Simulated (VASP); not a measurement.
Runs of VASP 6.6.1 on Zr. The structure is that of space group P6_3/mmc (No. 194), or close to it. The cells are those of the table. 

| task | cell | cutoff (eV) | gap on the mesh (eV) | pressure (GPa) |
| --- | --- | --- | --- | --- |
| electric field gradients | a = 3.232, b = 3.232, c = 5.301 Å, angles 90.0, 90.0, 120.0°, 2 atoms | 400 | none | (a) |
| electric field gradients | a = 3.135, b = 3.135, c = 5.147 Å, angles 90.0, 90.0, 120.0°, 2 atoms | 400 | none | 2.3 |
| single point | a = 3.135, b = 3.135, c = 5.147 Å, angles 90.0, 90.0, 120.0°, 2 atoms | 500 | none | 2.5 |
| single point | a = 3.167, b = 3.167, c = 5.147 Å, angles 90.0, 90.0, 120.0°, 2 atoms | 500 | none | 0.5 |

Alike in all rows: level PBEsol; potentials or basis VASP PAW PBE potentials, release 64 (Zr_sv); no spin polarisation; k mesh 13 × 13 × 7; smearing fermi-dirac 0.08 eV.

Fill in the values left out.

(a) -6.0.

Caveats: the PAW data sets were made with another functional, which shifts forces and pressure a little; the cell stands under tension (at least some runs).

A k mesh can miss the band edges, and the runs leave out spin-orbit coupling on Zr.

A gap of «none» marks levels without a gap at the run's occupations.

Run times: 4 timed runs behind this (inputs of 2 atoms) took 38 to 65 s of wall time each, on one MPI rank of Intel Xeon (Emerald Rapids) or Intel Xeon 8481C. Launch command: `mpirun -np 1 vasp_std > vasp.out`. The hosts were shared, so the times are rough.
